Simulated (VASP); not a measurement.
# SrCd (Pm-3m) in VASP: single point with LDA

Aim: the single point of SrCd with LDA.

Program: VASP 6.6.1. These are calculated values, not measurements. Logs are shortened: lines on timing, memory, paths and dates and some standing lists are left out, and cuts for length are marked.

## (1) The cell of the first run

It takes space group Pm-3m (No. 221, cubic). Conventional cell: a = 3.916 Å, b = 3.916 Å, c = 3.916 Å, α = 90.00°, β = 90.00°, γ = 90.00°. Within 4.5 Å of Sr (site symmetry m-3m) lie 8 Cd at 3.39 Å and 6 Sr at 3.92 Å. Within 4.5 Å of Cd (site symmetry m-3m) lie 8 Sr at 3.39 Å and 6 Cd at 3.92 Å.

## (2) Single point, LDA

INCAR reads:

```
SYSTEM = SrCd
  PREC = Accurate
  ENCUT = 500
  EDIFF = 1E-6
  ISMEAR = 1
  SIGMA = 0.1
  LREAL = .FALSE.
  LASPH = .TRUE.
  NELM = 120
  ALGO = Normal
  ISIF = 2
  LWAVE = .FALSE.
  LCHARG = .FALSE.
  GGA = CA
  NBANDS = 18
  GGA_COMPAT = .FALSE.
```

KPOINTS reads:

```
regular mesh
0
G
  7 7 7
  0 0 0
```

POSCAR reads:

```
SrCd
1.0
    3.9163667509      0.0000000000      0.0000000000
    0.0000000000      3.9163667509      0.0000000000
    0.0000000000      0.0000000000      3.9163667509
Sr Cd
1 1
Direct
    0.0000000000      0.0000000000      0.0000000000
    0.5000000000      0.5000000000      0.5000000000
```

Potentials or basis: VASP PAW LDA potentials, release 64 (Sr_sv, Cd).

Launch:

```sh
cat potpaw_LDA.64/Sr_sv/POTCAR potpaw_LDA.64/Cd/POTCAR > POTCAR
mpirun -np 1 vasp_std > vasp.out
```

OUTCAR:

```text
SYSTEM = SrCd
   PREC = Accurate
   ENCUT = 500
   EDIFF = 1E-6
   ISMEAR = 1
   LREAL = .FALSE.
   LASPH = .TRUE.
   NELM = 120
   ISIF = 2
   GGA = CA

 ion  position               nearest neighbor table
   1  0.000  0.000  0.000-   2 3.39   2 3.39   2 3.39   2 3.39   2 3.39   2 3.39   2 3.39   2 3.39

   2  0.500  0.500  0.500-   1 3.39   1 3.39   1 3.39   1 3.39   1 3.39   1 3.39   1 3.39   1 3.39

  LATTYP: Found a simple cubic cell.
 ALAT       =     3.9163667509

  Lattice vectors:

 A1 = (   3.9163667509,   0.0000000000,   0.0000000000)
 A2 = (   0.0000000000,   3.9163667509,   0.0000000000)
 A3 = (   0.0000000000,   0.0000000000,   3.9163667509)

Analysis of symmetry for initial positions (statically):
=====================================================================
 Subroutine PRICEL returns:
 Original cell was already a primitive cell.

 Routine SETGRP: Setting up the symmetry group for a
 simple cubic supercell.

 Subroutine GETGRP returns: Found 48 space group operations
 (whereof 48 operations were pure point group operations)
 out of a pool of 48 trial point group operations.

The static configuration has the point symmetry O_h .

Analysis of symmetry for dynamics (positions and initial velocities):
=====================================================================
 Subroutine PRICEL returns:
 Original cell was already a primitive cell.

 Routine SETGRP: Setting up the symmetry group for a
 simple cubic supercell.

 Subroutine GETGRP returns: Found 48 space group operations
 (whereof 48 operations were pure point group operations)
 out of a pool of 48 trial point group operations.

The dynamic configuration has the point symmetry O_h .

 Subroutine INISYM returns: Found 48 space group operations
 (whereof 48 operations are pure point group operations),
 and found     1 'primitive' translations

----------------------------------------------------------------------------------------

                                     Primitive cell

  volume of cell :      60.0690

  direct lattice vectors                    reciprocal lattice vectors
     3.916366751  0.000000000  0.000000000     0.255338701  0.000000000  0.000000000
     0.000000000  3.916366751  0.000000000     0.000000000  0.255338701  0.000000000
     0.000000000  0.000000000  3.916366751     0.000000000  0.000000000  0.255338701

  length of vectors
     3.916366751  3.916366751  3.916366751     0.255338701  0.255338701  0.255338701

  position of ions in fractional coordinates (direct lattice)
     0.000000000  0.000000000  0.000000000
     0.500000000  0.500000000  0.500000000

  ion indices of the primitive-cell ions
   primitive index   ion index
                 1           1
                 2           2

----------------------------------------------------------------------------------------

 KPOINTS: regular mesh

Automatic generation of k-mesh.
 Grid dimensions read from file:
 generate k-points for:    7    7    7

 Generating k-lattice:

  Cartesian coordinates                     Fractional coordinates (reciprocal lattice)
     0.036476957  0.000000000  0.000000000     0.142857143  0.000000000  0.000000000
     0.000000000  0.036476957  0.000000000     0.000000000  0.142857143  0.000000000
     0.000000000  0.000000000  0.036476957     0.000000000  0.000000000  0.142857143

  Length of vectors
     0.036476957  0.036476957  0.036476957

  Shift w.r.t. Gamma in fractional coordinates (k-lattice)
     0.000000000  0.000000000  0.000000000

 Subroutine IBZKPT returns following result:
 ===========================================

 Found     20 irreducible k-points:

 Following reciprocal coordinates:
            Coordinates               Weight
  0.000000  0.000000  0.000000      1.000000
  0.142857  0.000000  0.000000      6.000000
  0.285714  0.000000  0.000000      6.000000
  0.428571  0.000000  0.000000      6.000000
  0.142857  0.142857  0.000000     12.000000
  0.285714  0.142857  0.000000     24.000000
[... 12 lines left out ...]
  0.428571  0.428571  0.285714     24.000000
  0.428571  0.428571  0.428571      8.000000
   k-points           NKPTS =     20   k-points in BZ     NKDIM =     20   number of bands    NBANDS=     18
   number of dos      NEDOS =    301   number of ions     NIONS =      2
   total plane-waves  NPLWV =  27000
   dimension x,y,z NGX =    30 NGY =   30 NGZ =   30
   dimension x,y,z NGXF=    60 NGYF=   60 NGZF=   60
   ions per type =               1   1
   NGX,Y,Z   is equivalent  to a cutoff of  12.73, 12.73, 12.73 a.u.
   NGXF,Y,Z  is equivalent  to a cutoff of  25.47, 25.47, 25.47 a.u.
 SYSTEM =  SrCd
   PREC   = accura    normal or accurate (medium, high low for compatibility)
   ISTART =      0    job   : 0-new  1-cont  2-samecut
   ICHARG =      2    charge: 1-file 2-atom 10-const
   ISPIN  =      1    spin polarized calculation?
   LNONCOLLINEAR =      F non collinear calculations
   LSORBIT =      F    spin-orbit coupling
   LASPH  =      T    aspherical Exc in radial PAW
   ENCUT  =  500.0 eV  36.75 Ry    6.06 a.u.   7.14  7.14  7.14*2*pi/ulx,y,z
   NELM   =    120;   NELMIN=  2; NELMDL= -5     # of ELM steps
   EDIFF  = 0.1E-05   stopping-criterion for ELM
   LREAL  =      F    real-space projection
   EDIFFG = 0.1E-04   stopping-criterion for IOM
   NSW    =      0    number of steps for IOM
   IBRION =     -1    ionic relax: 0-MD 1-quasi-New 2-CG
   NFREE  =      0    steps in history (QN), initial steepest desc. (CG)
   ISIF   =      2    stress and relaxation
   ISYM   =      2    0-nonsym 1-usesym 2-fastsym
   POTIM  = 0.5000    time-step for ionic-motion
   TEBEG  =    0.0;   TEEND  =   0.0 temperature during run
   PSTRESS=    0.0 pullay stress
   NELECT =      22.0000    total number of electrons
   NUPDOWN=      -1.0000    fix difference up-down
   EMIN   =  10.00;   EMAX   =-10.00  energy-range for DOS
   EFERMI =   0.00;   METHOD = LEGACY
   ISMEAR =     1;   SIGMA  =   0.10  broadening in eV -4-tet -1-fermi 0-gaus
   EFERMI_NEDOS =   21; number of points for ismear=-14 and -15
   IALGO  =     38    algorithm
   IMIX   =      4    mixing-type and parameters
     AMIX     =   0.40;   BMIX     =  1.00
     AMIX_MAG =   1.60;   BMIX_MAG =  1.00
  volume/ion in A,a.u.               =      30.03       202.68
  Fermi-wavevector in a.u.,A,eV,Ry     =   1.171293  2.213424 18.666217  1.371928
  Thomas-Fermi vector in A             =   2.307739
   LORBIT       =      0    0 simple, 1 ext, 2 COOP (PROOUT), +10 PAW based schemes
   GGA     = CA    functional components
   LHFCALC =     F    Hartree Fock is set to
   AEXX    =    0.0000 exact exchange contribution
   IVDW    =     0    specifies the selected vdW correction
   LEPSILON=     F    determine dielectric tensor
   LRPA    =     F    only Hartree local field effects (RPA)
 non-spin polarized calculation
 Methfessel and Paxton  Order N= 1 SIGMA  =   0.10
  energy-cutoff  :      500.00
  volume of cell :       60.07
 maximum number of plane-waves:      1539
 NGX is ok and might be reduce to    30

 number of electron      22.0000012 magnetization

 Free energy of the ion-electron system (eV)
  ---------------------------------------------------
  ext. energy  EPLUGINS =         0.00000000
  ---------------------------------------------------
  free energy    TOTEN  =        -4.08764731 eV

  energy without entropy =       -4.08697740  energy(sigma->0) =       -4.08742401

 E-fermi :   2.3531     XC(G=0):  -9.7177

 val. band max:        2.3056228810   @ k =   0.4286   0.4286   0.1429
 cond. band min:       2.3821656144   @ k =   0.2857   0.2857   0.1429
 fundamental gap:      0.0765427334
 Fermi energy:         2.3531246788

 k-point     1 :       0.0000    0.0000    0.0000
  band No.  band energies     occupation
      1     -33.0638      2.00000
      2     -15.0996      2.00000
      3     -15.0996      2.00000
      4     -15.0996      2.00000
      5      -6.3378      2.00000
      6      -6.3378      2.00000
[... 10 lines left out ...]
     17       7.8054      0.00000
     18       7.8054      0.00000

 k-point     2 :       0.1429    0.0000    0.0000
  band No.  band energies     occupation
      1     -33.0607      2.00000
      2     -15.1579      2.00000
      3     -15.0956      2.00000
      4     -15.0956      2.00000
      5      -6.3312      2.00000
      6      -6.2985      2.00000
[... 10 lines left out ...]
     17       8.6299      0.00000
     18       8.6299      0.00000

 k-point     3 :       0.2857    0.0000    0.0000
  band No.  band energies     occupation
      1     -33.0535      2.00000
      2     -15.2853      2.00000
      3     -15.0866      2.00000
      4     -15.0866      2.00000
      5      -6.3163      2.00000
      6      -6.2104      2.00000
[... 10 lines left out ...]
     17       9.9524      0.00000
     18       9.9524      0.00000

 k-point     4 :       0.4286    0.0000    0.0000
  band No.  band energies     occupation
      1     -33.0478      2.00000
      2     -15.3841      2.00000
      3     -15.0793      2.00000
      4     -15.0793      2.00000
      5      -6.3043      2.00000
      6      -6.1841      2.00000
[... 291 lines left out ...]
      4     -15.2249      2.00000
      5      -6.2772      2.00000
      6      -6.2208      2.00000
[... 10 lines left out ...]
     17       9.3122      0.00000
     18      10.8039      0.00000

 k-point    19 :       0.4286    0.4286    0.2857
  band No.  band energies     occupation
      1     -33.0229      2.00000
      2     -15.3150      2.00000
      3     -15.3136      2.00000
      4     -15.2153      2.00000
      5      -6.2761      2.00000
      6      -6.2332      2.00000
[... 10 lines left out ...]
     17       9.3676      0.00000
     18       9.9996      0.00000

 k-point    20 :       0.4286    0.4286    0.4286
  band No.  band energies     occupation
      1     -33.0174      2.00000
      2     -15.3043      2.00000
      3     -15.3039      2.00000
      4     -15.3039      2.00000
      5      -6.2516      2.00000
      6      -6.2355      2.00000
[... 10 lines left out ...]
     17       9.6732      0.00000
     18       9.6732      0.00000

------------------------ aborting loop because EDIFF is reached ----------------------------------------

  FORCE on cell =-STRESS in cart. coord.  units (eV):
  Direction    XX          YY          ZZ          XY          YZ          ZX
  --------------------------------------------------------------------------------------
  -------------------------------------------------------------------------------------
  Total        0.0590223      0.0590223      0.0590223     -0.0000000      0.0000000     -0.0000000
  in kB        1.5742598      1.5742598      1.5742598     -0.0000000      0.0000000     -0.0000000
  external PRESSURE =       1.5742598 kB  Pullay stress =       0.0000000 kB

 VOLUME and BASIS-vectors are now :
 -----------------------------------------------------------------------------
  energy-cutoff  :      500.00
  volume of cell :       60.07
      direct lattice vectors                 reciprocal lattice vectors
     3.916366751  0.000000000  0.000000000     0.255338701  0.000000000  0.000000000
     0.000000000  3.916366751  0.000000000     0.000000000  0.255338701  0.000000000
     0.000000000  0.000000000  3.916366751     0.000000000  0.000000000  0.255338701

 POSITION                                       TOTAL-FORCE (eV/Angst)
 -----------------------------------------------------------------------------------
      0.00000      0.00000      0.00000         0.000000      0.000000      0.000000
      1.95818      1.95818      1.95818         0.000000      0.000000      0.000000
 -----------------------------------------------------------------------------------
    total drift:                                0.000000      0.000000      0.000000

  FREE ENERGIE OF THE ION-ELECTRON SYSTEM (eV)
  ---------------------------------------------------
  free  energy   TOTEN  =        -4.0876473138 eV

  energy  without entropy=       -4.0869774023  energy(sigma->0) =       -4.08742401
```

It took 12 s on 1 thread of Intel Xeon 8481C, shared host; peak memory 0.15 GiB.

What came out:

```
Free energy            : -4.0876 eV
Pressure               : 0.2 GPa
Band gap on the k mesh : zero (bands 11 and 12 overlap by 2.08 eV)
```

The gap in the log of VASP goes by the Fermi energy; the results here count the filled bands.